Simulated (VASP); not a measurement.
# ScAl (Fd-3m) in VASP: single point with PBE

Aim: the single point of ScAl with PBE.

Program: VASP 6.6.1. These are calculated values, not measurements. Logs are shortened: lines on timing, memory, paths and dates and some standing lists are left out, and cuts for length are marked.

## 1. The cell of the first run

The structure is cubic, space group Fd-3m (No. 227). The conventional cell has a = 6.790 Å, b = 6.790 Å, c = 6.790 Å, α = 90.00°, β = 90.00°, γ = 90.00°. Sc (site symmetry -43m) has 4 Sc at 2.94 Å and 10 Al at 2.94 to 3.39 Å within 3.9 Å. Within 3.9 Å of Al (site symmetry -43m) lie 10 Sc at 2.94 to 3.39 Å and 4 Al at 2.94 Å.

The cell was generated, and may not be a known phase.

## 2. Single point, PBE

File INCAR:

```
ALGO = Normal
EDIFF = 1E-6
ENCUT = 500
GGA = PE
GGA_COMPAT = False
ISIF = 2
ISMEAR = 0
LASPH = True
LCHARG = False
LREAL = False
LWAVE = False
NBANDS = 22
NELM = 120
PREC = Accurate
SIGMA = 0.1
```

File KPOINTS:

```
k-points
0
Gamma
  12 12 12
```

File POSCAR:

```
ScAl
1.0
    0.0000000000      3.3949266234      3.3949266234
    3.3949266234      0.0000000000      3.3949266234
    3.3949266234      3.3949266234      0.0000000000
Sc Al
2 2
Direct
    0.0000000000      0.0000000000      0.0000000000
    0.2500000000      0.2500000000      0.2500000000
    0.7500000000      0.7500000000      0.7500000000
    0.5000000000      0.5000000000      0.5000000000
```

Potentials or basis: VASP PAW PBE potentials, release 64 (Sc_sv, Al).

Launch:

```sh
> cat potpaw_PBE.64/Sc_sv/POTCAR potpaw_PBE.64/Al/POTCAR > POTCAR
> mpirun -np 1 vasp_std > vasp.out
```

OUTCAR:

```text
EDIFF = 1E-6
   ENCUT = 500
   GGA = PE
   ISIF = 2
   ISMEAR = 0
   LASPH = True
   LREAL = False
   NELM = 120
   PREC = Accurate

 ion  position               nearest neighbor table
   1  0.000  0.000  0.000-   3 2.94   3 2.94   3 2.94   2 2.94   3 2.94   2 2.94   2 2.94   2 2.94
                             4 3.39   4 3.39   4 3.39   4 3.39   4 3.39   4 3.39
   2  0.250  0.250  0.250-   1 2.94   1 2.94   1 2.94   1 2.94   4 2.94   4 2.94   4 2.94   4 2.94
                             3 3.39   3 3.39   3 3.39   3 3.39   3 3.39   3 3.39
   3  0.750  0.750  0.750-   4 2.94   4 2.94   4 2.94   1 2.94   4 2.94   1 2.94   1 2.94   1 2.94
                             2 3.39   2 3.39   2 3.39   2 3.39   2 3.39   2 3.39
   4  0.500  0.500  0.500-   2 2.94   2 2.94   2 2.94   2 2.94   3 2.94   3 2.94   3 2.94   3 2.94
                             1 3.39   1 3.39   1 3.39   1 3.39   1 3.39   1 3.39

  LATTYP: Found a face centered cubic cell.
 ALAT       =     6.7898532468

  Lattice vectors:

 A1 = (   0.0000000000,   3.3949266234,   3.3949266234)
 A2 = (   3.3949266234,   0.0000000000,   3.3949266234)
 A3 = (   3.3949266234,   3.3949266234,   0.0000000000)

Analysis of symmetry for initial positions (statically):
=====================================================================
 Subroutine PRICEL returns:
 Original cell was already a primitive cell.

 Routine SETGRP: Setting up the symmetry group for a
 face centered cubic supercell.

 Subroutine GETGRP returns: Found 48 space group operations
 (whereof 24 operations were pure point group operations)
 out of a pool of 48 trial point group operations.

The static configuration has the point symmetry T_d .
 The point group associated with its full space group is O_h .

Analysis of symmetry for dynamics (positions and initial velocities):
=====================================================================
 Subroutine PRICEL returns:
 Original cell was already a primitive cell.

 Routine SETGRP: Setting up the symmetry group for a
 face centered cubic supercell.

 Subroutine GETGRP returns: Found 48 space group operations
 (whereof 24 operations were pure point group operations)
 out of a pool of 48 trial point group operations.

The dynamic configuration has the point symmetry T_d .
 The point group associated with its full space group is O_h .

 Subroutine INISYM returns: Found 48 space group operations
 (whereof 24 operations are pure point group operations),
 and found     1 'primitive' translations

----------------------------------------------------------------------------------------

                                     Primitive cell

  volume of cell :      78.2566

  direct lattice vectors                    reciprocal lattice vectors
     0.000000000  3.394926623  3.394926623    -0.147278588  0.147278588  0.147278588
     3.394926623  0.000000000  3.394926623     0.147278588 -0.147278588  0.147278588
     3.394926623  3.394926623  0.000000000     0.147278588  0.147278588 -0.147278588

  length of vectors
     4.801151274  4.801151274  4.801151274     0.255093998  0.255093998  0.255093998

  position of ions in fractional coordinates (direct lattice)
     0.000000000  0.000000000  0.000000000
     0.250000000  0.250000000  0.250000000
     0.750000000  0.750000000  0.750000000
     0.500000000  0.500000000  0.500000000

  ion indices of the primitive-cell ions
   primitive index   ion index
                 1           1
                 2           2
                 3           3
                 4           4

----------------------------------------------------------------------------------------

 KPOINTS: k-points

Automatic generation of k-mesh.
 Grid dimensions read from file:
 generate k-points for:   12   12   12

 Generating k-lattice:

  Cartesian coordinates                     Fractional coordinates (reciprocal lattice)
    -0.012273216  0.012273216  0.012273216     0.083333333  0.000000000  0.000000000
     0.012273216 -0.012273216  0.012273216     0.000000000  0.083333333  0.000000000
     0.012273216  0.012273216 -0.012273216     0.000000000  0.000000000  0.083333333

  Length of vectors
     0.021257833  0.021257833  0.021257833

  Shift w.r.t. Gamma in fractional coordinates (k-lattice)
     0.000000000  0.000000000  0.000000000

 Subroutine IBZKPT returns following result:
 ===========================================

 Found     72 irreducible k-points:

 Following reciprocal coordinates:
            Coordinates               Weight
  0.000000  0.000000  0.000000      1.000000
  0.083333  0.000000  0.000000      8.000000
  0.166667  0.000000  0.000000      8.000000
  0.250000  0.000000  0.000000      8.000000
  0.333333  0.000000  0.000000      8.000000
  0.416667  0.000000  0.000000      8.000000
[... 16 lines left out ...]
  0.500000  0.166667  0.000000     24.000000
 -0.416667  0.166667  0.000000     24.000000
 [... further k-points ...]
   k-points           NKPTS =     72   k-points in BZ     NKDIM =     72   number of bands    NBANDS=     22
   number of dos      NEDOS =    301   number of ions     NIONS =      4
   total plane-waves  NPLWV =  46656
   dimension x,y,z NGX =    36 NGY =   36 NGZ =   36
   dimension x,y,z NGXF=    72 NGYF=   72 NGZF=   72
   ions per type =               2   2
   NGX,Y,Z   is equivalent  to a cutoff of  12.47, 12.47, 12.47 a.u.
   NGXF,Y,Z  is equivalent  to a cutoff of  24.93, 24.93, 24.93 a.u.
 SYSTEM =  unknown system
   PREC   = accura    normal or accurate (medium, high low for compatibility)
   ISTART =      0    job   : 0-new  1-cont  2-samecut
   ICHARG =      2    charge: 1-file 2-atom 10-const
   ISPIN  =      1    spin polarized calculation?
   LNONCOLLINEAR =      F non collinear calculations
   LSORBIT =      F    spin-orbit coupling
   LASPH  =      T    aspherical Exc in radial PAW
   ENCUT  =  500.0 eV  36.75 Ry    6.06 a.u.   8.75  8.75  8.75*2*pi/ulx,y,z
   NELM   =    120;   NELMIN=  2; NELMDL= -5     # of ELM steps
   EDIFF  = 0.1E-05   stopping-criterion for ELM
   LREAL  =      F    real-space projection
   EDIFFG = 0.1E-04   stopping-criterion for IOM
   NSW    =      0    number of steps for IOM
   IBRION =     -1    ionic relax: 0-MD 1-quasi-New 2-CG
   NFREE  =      0    steps in history (QN), initial steepest desc. (CG)
   ISIF   =      2    stress and relaxation
   ISYM   =      2    0-nonsym 1-usesym 2-fastsym
   POTIM  = 0.5000    time-step for ionic-motion
   TEBEG  =    0.0;   TEEND  =   0.0 temperature during run
   PSTRESS=    0.0 pullay stress
   NELECT =      28.0000    total number of electrons
   NUPDOWN=      -1.0000    fix difference up-down
   EMIN   =  10.00;   EMAX   =-10.00  energy-range for DOS
   EFERMI =   0.00;   METHOD = LEGACY
   ISMEAR =     0;   SIGMA  =   0.10  broadening in eV -4-tet -1-fermi 0-gaus
   EFERMI_NEDOS =   21; number of points for ismear=-14 and -15
   IALGO  =     38    algorithm
   IMIX   =      4    mixing-type and parameters
     AMIX     =   0.40;   BMIX     =  1.00
     AMIX_MAG =   1.60;   BMIX_MAG =  1.00
  volume/ion in A,a.u.               =      19.56       132.03
  Fermi-wavevector in a.u.,A,eV,Ry     =   1.162217  2.196271 18.378038  1.350748
  Thomas-Fermi vector in A             =   2.298780
   LORBIT       =      0    0 simple, 1 ext, 2 COOP (PROOUT), +10 PAW based schemes
   GGA     = PE    functional components
   LHFCALC =     F    Hartree Fock is set to
   AEXX    =    0.0000 exact exchange contribution
   IVDW    =     0    specifies the selected vdW correction
   LEPSILON=     F    determine dielectric tensor
   LRPA    =     F    only Hartree local field effects (RPA)
 non-spin polarized calculation
 Gauss-broadening in eV      SIGMA  =   0.10
  energy-cutoff  :      500.00
  volume of cell :       78.26
 maximum number of plane-waves:      2012
   NGX = 17   NGY = 17   NGZ = 17

 number of electron      27.9999998 magnetization

 Free energy of the ion-electron system (eV)
  ---------------------------------------------------
  ext. energy  EPLUGINS =         0.00000000
  ---------------------------------------------------
  free energy    TOTEN  =       -20.23542469 eV

  energy without entropy =      -20.21150622  energy(sigma->0) =      -20.22346546

 E-fermi :   5.8981     XC(G=0): -10.2194

 val. band max:        5.8844720626   @ k =  -0.2500   0.2500   0.0000
 cond. band min:       5.9036855668   @ k =  -0.3333   0.1667   0.0000
 fundamental gap:      0.0192135043
 Fermi energy:         5.8981189079

 k-point     1 :       0.0000    0.0000    0.0000
  band No.  band energies     occupation
      1     -43.5673      2.00000
      2     -43.4304      2.00000
      3     -22.3214      2.00000
      4     -22.3214      2.00000
      5     -22.3214      2.00000
      6     -22.0473      2.00000
[... 14 lines left out ...]
     21       9.0863      0.00000
     22       9.3689      0.00000

 k-point     2 :       0.0833    0.0000    0.0000
  band No.  band energies     occupation
      1     -43.5655      2.00000
      2     -43.4321      2.00000
      3     -22.3239      2.00000
      4     -22.3239      2.00000
      5     -22.3216      2.00000
      6     -22.0478      2.00000
[... 14 lines left out ...]
     21       9.2596      0.00000
     22       9.3522      0.00000

 k-point     3 :       0.1667    0.0000    0.0000
  band No.  band energies     occupation
      1     -43.5605      2.00000
      2     -43.4371      2.00000
      3     -22.3306      2.00000
      4     -22.3306      2.00000
      5     -22.3224      2.00000
      6     -22.0492      2.00000
[... 14 lines left out ...]
     21       9.2943      0.00000
     22       9.5954      0.00000
[... 476 lines left out ...]
 k-point    23 :       0.5000    0.1667    0.0000
  band No.  band energies     occupation
      1     -43.5285      2.00000
      2     -43.4692      2.00000
      3     -22.3800      2.00000
      4     -22.3645      2.00000
      5     -22.2841      2.00000
      6     -22.0919      2.00000
[... 14 lines left out ...]
     21       9.4079      0.00000
     22       9.4704      0.00000

 k-point    24 :      -0.4167    0.1667    0.0000
  band No.  band energies     occupation
      1     -43.5275      2.00000
      2     -43.4702      2.00000
      3     -22.3829      2.00000
      4     -22.3617      2.00000
      5     -22.2857      2.00000
      6     -22.0901      2.00000
[... 14 lines left out ...]
     21       9.3980      0.00000
     22       9.4868      0.00000

 [... further k-points ...]

------------------------ aborting loop because EDIFF is reached ----------------------------------------

  FORCE on cell =-STRESS in cart. coord.  units (eV):
  Direction    XX          YY          ZZ          XY          YZ          ZX
  --------------------------------------------------------------------------------------
  -------------------------------------------------------------------------------------
  Total        0.0208013      0.0208013      0.0208013      0.0000000      0.0000000      0.0000000
  in kB        0.4258736      0.4258736      0.4258736      0.0000000      0.0000000      0.0000000
  external PRESSURE =       0.4258736 kB  Pullay stress =       0.0000000 kB

 VOLUME and BASIS-vectors are now :
 -----------------------------------------------------------------------------
  energy-cutoff  :      500.00
  volume of cell :       78.26
      direct lattice vectors                 reciprocal lattice vectors
     0.000000000  3.394926623  3.394926623    -0.147278588  0.147278588  0.147278588
     3.394926623  0.000000000  3.394926623     0.147278588 -0.147278588  0.147278588
     3.394926623  3.394926623  0.000000000     0.147278588  0.147278588 -0.147278588

 POSITION                                       TOTAL-FORCE (eV/Angst)
 -----------------------------------------------------------------------------------
      0.00000      0.00000      0.00000        -0.000000     -0.000000     -0.000000
      1.69746      1.69746      1.69746         0.000000      0.000000      0.000000
      5.09239      5.09239      5.09239        -0.000000      0.000000      0.000000
      3.39493      3.39493      3.39493         0.000000     -0.000000      0.000000
 -----------------------------------------------------------------------------------
    total drift:                                0.000000      0.000000      0.000000

  FREE ENERGIE OF THE ION-ELECTRON SYSTEM (eV)
  ---------------------------------------------------
  free  energy   TOTEN  =       -20.2354246927 eV

  energy  without entropy=      -20.2115062214  energy(sigma->0) =      -20.22346546
```

It took 2.6 min on 1 thread of Intel Xeon 8481C, shared host; peak memory 0.26 GiB.

What came out:

```
Free energy            : -20.2354 eV
Pressure               : 0.0 GPa
Band gap on the k mesh : zero (bands 14 and 15 overlap by 1.00 eV)
```
